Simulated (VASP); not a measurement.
# GeHSe2 in VASP: further runs

GeHSe2 is run at these levels: PBE+D3(BJ); tasks: single point.

Program: VASP 6.6.1. These are calculated values, not measurements. Logs are shortened: lines on timing, memory, paths and dates and some standing lists are left out, and cuts for length are marked.

## Step 1: The cell of the first run

The cell holds a slab with vacuum, 4 atoms: a = 3.491 Å, b = 3.491 Å, c = 20.370 Å, α = 90.00°, β = 90.00°, γ = 120.00°.

## Step 2: Single point, PBE+D3(BJ), collinear spin

Contents of INCAR:

```
SYSTEM = GeHSe2
ALGO = Normal ; DIPOL = 0.5 0.5 0.314
EDIFF = 1E-6 ; ENCUT = 410
GGA = PE ; GGA_COMPAT = .FALSE.
IDIPOL = 3 ; ISIF = 2
ISMEAR = 0 ; ISPIN = 2
IVDW = 12 ; LASPH = .TRUE.
LCHARG = .FALSE. ; LDIPOL = .TRUE.
LORBIT = 11 ; LREAL = .FALSE.
LWAVE = .FALSE. ; MAGMOM = 0 0 0 1
NBANDS = 26 ; NELM = 200
NELMDL = -8 ; PREC = Accurate
SIGMA = 0.1
```

Contents of KPOINTS:

```
k-points
0
G
  9 9 1
  0 0 0
```

Contents of POSCAR:

```
GeHSe2
1.0
    3.4909736799      0.0000000000      0.0000000000
   -1.7454868399      3.0232718907      0.0000000000
    0.0000000000      0.0000000000     20.3695043831
Ge Se H
1 2 1
Direct
    0.0000000000      0.0000000000      0.2790815174
    0.3333333333      0.6666666667      0.3617910502
    0.3333333333      0.6666666667      0.1963719845
    1.2222222222     -0.2222222222      0.4197207857
```

Potentials or basis: VASP PAW PBE potentials, release 64 (Ge_d, Se, H).

The run is started by

```console
$ cat potpaw_PBE.64/Ge_d/POTCAR potpaw_PBE.64/Se/POTCAR potpaw_PBE.64/H/POTCAR > POTCAR
$ mpirun -np 1 vasp_std > vasp.out
```

OUTCAR:

```text
SYSTEM = GeHSe2
   EDIFF = 1E-6
   ENCUT = 410
   GGA = PE
   ISIF = 2
   ISMEAR = 0
   ISPIN = 2
   IVDW = 12
   LASPH = .TRUE.
   LORBIT = 11
   LREAL = .FALSE.
   NELM = 200
   NELMDL = -8
   PREC = Accurate
 IVDW          = 12

 ion  position               nearest neighbor table
   1  0.000  0.000  0.279-   2 2.63   2 2.63   2 2.63   3 2.63   3 2.63   3 2.63
   2  0.333  0.667  0.362-   4 1.36   1 2.63   1 2.63   1 2.63
   3  0.333  0.667  0.196-   1 2.63   1 2.63   1 2.63
   4  0.222  0.778  0.420-   2 1.36

  LATTYP: Found a hexagonal cell.
 ALAT       =     3.4909736799
 C/A-ratio  =     5.8349063187

  Lattice vectors:

 A1 = (   3.4909736799,   0.0000000000,   0.0000000000)
 A2 = (  -1.7454868399,   3.0232718907,   0.0000000000)
 A3 = (   0.0000000000,   0.0000000000,  20.3695043831)

Analysis of symmetry for initial positions (statically):
=====================================================================
 Subroutine PRICEL returns:
 Original cell was already a primitive cell.

 Routine SETGRP: Setting up the symmetry group for a
 hexagonal supercell.

 Subroutine GETGRP returns: Found  2 space group operations
 (whereof  2 operations were pure point group operations)
 out of a pool of 24 trial point group operations.

The static configuration has the point symmetry C_1h.

Analysis of symmetry for dynamics (positions and initial velocities):
=====================================================================
 Subroutine PRICEL returns:
 Original cell was already a primitive cell.

 Routine SETGRP: Setting up the symmetry group for a
 hexagonal supercell.

 Subroutine GETGRP returns: Found  2 space group operations
 (whereof  2 operations were pure point group operations)
 out of a pool of 24 trial point group operations.

The dynamic configuration has the point symmetry C_1h.

Analysis of structural, dynamic, and magnetic symmetry:
=====================================================================
 Subroutine PRICEL returns:
 Original cell was already a primitive cell.

 Routine SETGRP: Setting up the symmetry group for a
 hexagonal supercell.

 Subroutine GETGRP returns: Found  2 space group operations
 (whereof  2 operations were pure point group operations)
 out of a pool of 24 trial point group operations.
[... 134 lines left out ...]
   LRPA    =     F    only Hartree local field effects (RPA)
 spin polarized calculation
 Gauss-broadening in eV      SIGMA  =   0.10
  energy-cutoff  :      410.00
  volume of cell :      214.98
 maximum number of plane-waves:      4072
   NGX = 11   NGY = 11   NGZ = 67

 dipolmoment           0.000000      0.000000      0.000010 electrons x Angstroem

 number of electron      26.9999966 magnetization       0.0000175

 number of electron      26.9999966 magnetization      -0.0000020

 dipolmoment           0.000000      0.000000     -0.085344 electrons x Angstroem

 Free energy of the ion-electron system (eV)
  ---------------------------------------------------
  ext. energy  EPLUGINS =         0.00000000
  ---------------------------------------------------
  free energy    TOTEN  =       -13.64147592 eV

  energy without entropy =      -13.63686864  energy(sigma->0) =      -13.63917228

 E-fermi :  -1.5842     XC(G=0):  -3.7662

 val. band max:       -1.6391302335   @ k =   0.0000   0.0000   0.0000
 cond. band min:      -1.4955644282   @ k =   0.1111   0.0000   0.0000
 fundamental gap:      0.1435658053
 Fermi energy:        -1.5841873685

 spin component 1

 k-point     1 :       0.0000    0.0000    0.0000
  band No.  band energies     occupation
      1     -26.2954      1.00000
      2     -26.2942      1.00000
      3     -26.2762      1.00000
      4     -26.2730      1.00000
      5     -26.2656      1.00000
      6     -17.0312      1.00000
[... 661 lines left out ...]
     24       7.4697      0.00000
     25       8.0693      0.00000

 [... further k-points ...]

 spin component 2

 k-point     1 :       0.0000    0.0000    0.0000
  band No.  band energies     occupation
      1     -26.2954      1.00000
      2     -26.2942      1.00000
      3     -26.2762      1.00000
      4     -26.2730      1.00000
      5     -26.2656      1.00000
      6     -17.0312      1.00000
[... 661 lines left out ...]
     24       7.4673      0.00000
     25       8.0718      0.00000

 [... further k-points ...]

 [bands above 25 left out]

------------------------ aborting loop because EDIFF is reached ----------------------------------------

 vacuum level on the upper side and lower side of the slab       (xc-potential included)        -0.714         0.708

 Edisp (eV)   -0.84767

 E8    (eV) :    -0.3681

  FORCE on cell =-STRESS in cart. coord.  units (eV):
  Direction    XX          YY          ZZ          XY          YZ          ZX
  --------------------------------------------------------------------------------------
  -------------------------------------------------------------------------------------
  Total       3.60244     3.70547     5.27185     0.08923     1.41395    -2.44903
  in kB      26.84742    27.61529    39.28888     0.66499    10.53756   -18.25159
  external pressure =       31.25 kB  Pullay stress =        0.00 kB

 VOLUME and BASIS-vectors are now :
 -----------------------------------------------------------------------------
  energy-cutoff  :      410.00
  volume of cell :      214.98
      direct lattice vectors                 reciprocal lattice vectors
     3.490973680  0.000000000  0.000000000     0.286453033  0.165383736  0.000000000
    -1.745486840  3.023271891  0.000000000     0.000000000  0.330767472  0.000000000
     0.000000000  0.000000000 20.369504383     0.000000000  0.000000000  0.049092996

 POSITION                                       TOTAL-FORCE (eV/Angst)
 -----------------------------------------------------------------------------------
      0.00000      0.00000      5.68475         0.313426     -0.180957     -1.774088
     -0.00000      2.01551      7.36950         1.501848     -0.867092     -1.714683
     -0.00000      2.01551      4.00000        -0.048804      0.028177      0.376477
     -0.58183      2.35143      8.54950        -1.766469      1.019872      3.112294
 -----------------------------------------------------------------------------------
    total drift:                                0.000007     -0.000004      0.001921

  FREE ENERGIE OF THE ION-ELECTRON SYSTEM (eV)
  ---------------------------------------------------
  free  energy   TOTEN  =       -14.4891474239 eV

  energy  without entropy=      -14.4845401443  energy(sigma->0) =      -14.48684378

 vacuum level on the upper side and lower side of the slab         2.193         3.654

 total charge

# of ion       s       p       d       tot
------------------------------------------
    1        1.265   0.886  10.075  12.226
    2        1.465   2.457   0.084   4.005
    3        1.497   2.226   0.035   3.758
    4        0.591   0.038   0.000   0.629
--------------------------------------------------
tot          4.817   5.607  10.194  20.618

 magnetization (x)

# of ion       s       p       d       tot
------------------------------------------
    1       -0.000   0.000  -0.000  -0.000
    2       -0.000  -0.000   0.000  -0.000
    3       -0.000  -0.000   0.000  -0.000
    4        0.000   0.000   0.000   0.000
--------------------------------------------------
tot          0.000  -0.000   0.000  -0.000
```

Run time: 10 min. Hardware: 1 thread of Oxide Virtual Turin-like, shared host; peak memory 0.38 GiB.

Results:

```yaml
Free_energy: -14.4891 eV
Largest_force: 3.721 eV/Å
Net_moment: 0.00 μB per cell
Valence_electrons_inside_the_program's_atomic_spheres: Ge 12.23; Se 4.00, 3.76; H 0.63
Dispersion_energy_per_atom: -0.212 eV
```

Forces in eV/Å, atoms in the order of the input:
```
Ge   0.313 -0.181 -1.774
Se   1.502 -0.867 -1.715
Se  -0.049  0.028  0.376
H   -1.766  1.020  3.112
```

## Step 3: Single point, PBE+D3(BJ), collinear spin

Contents of INCAR:

```
SYSTEM = GeHSe2
ALGO = Normal
DIPOL = 0.5 0.5 0.325
EDIFF = 1E-6
ENCUT = 410
GGA = PE
GGA_COMPAT = .False.
IDIPOL = 3
ISIF = 2
ISMEAR = 0
ISPIN = 2
IVDW = 12
LASPH = .True.
LCHARG = .False.
LDIPOL = .True.
LORBIT = 11
LREAL = .False.
LWAVE = .False.
MAGMOM = 0 0 0 1
NBANDS = 26
NELM = 200
NELMDL = -8
PREC = Accurate
SIGMA = 0.1
```

Contents of KPOINTS:

```
k-points
0
Gamma
  9 9 1
  0 0 0
```

POSCAR, as its differences from that of step 2:

```diff
@@ -11,2 +11,2 @@
     0.3333333333      0.6666666667      0.1963719845
-    1.2222222222     -0.2222222222      0.4197207857
+    1.2222222222     -0.2222222222      0.4634135522
```

Potentials or basis: VASP PAW PBE potentials, release 64 (Ge_d, Se, H).

The run is started by

```console
$ cat potpaw_PBE.64/Ge_d/POTCAR potpaw_PBE.64/Se/POTCAR potpaw_PBE.64/H/POTCAR > POTCAR
$ mpirun -np 1 vasp_std > vasp.out
```

It took 17 min on 1 thread of Oxide Virtual Turin-like, shared host; peak memory 0.38 GiB.

It converged, with:

```
Free energy                                           : -13.3856 eV
Largest force                                         : 2.403 eV/Å
Net moment                                            : 0.00 μB per cell
Valence electrons inside the program's atomic spheres : Ge 12.22; Se 3.73, 3.76; H 0.37
Dispersion energy per atom                            : -0.213 eV
```

Forces on the atoms (eV/Å):
```
Ge   0.148 -0.086 -0.776
Se  -0.441  0.255  2.348
Se  -0.161  0.093  0.363
H    0.454 -0.262 -1.936
```

Levels at points of the mesh, in eV from the Fermi level:
Spin up:
| k point | band 12 | band 13 | band 14 | band 15 | band 16 | band 17 |
| --- | --- | --- | --- | --- | --- | --- |
| (0.00, 0.00, 0.00) | -0.49 | 0.48 | 0.49 | 1.37 | 3.99 | 4.01 |
Spin down:
```csv
k point,band 11,band 12,band 13,band 14,band 15,band 16,band 17,band 18
"(0.00, 0.00, 0.00)",-0.54,-0.49,0.48,0.49,1.37,3.99,4.01,4.25
```
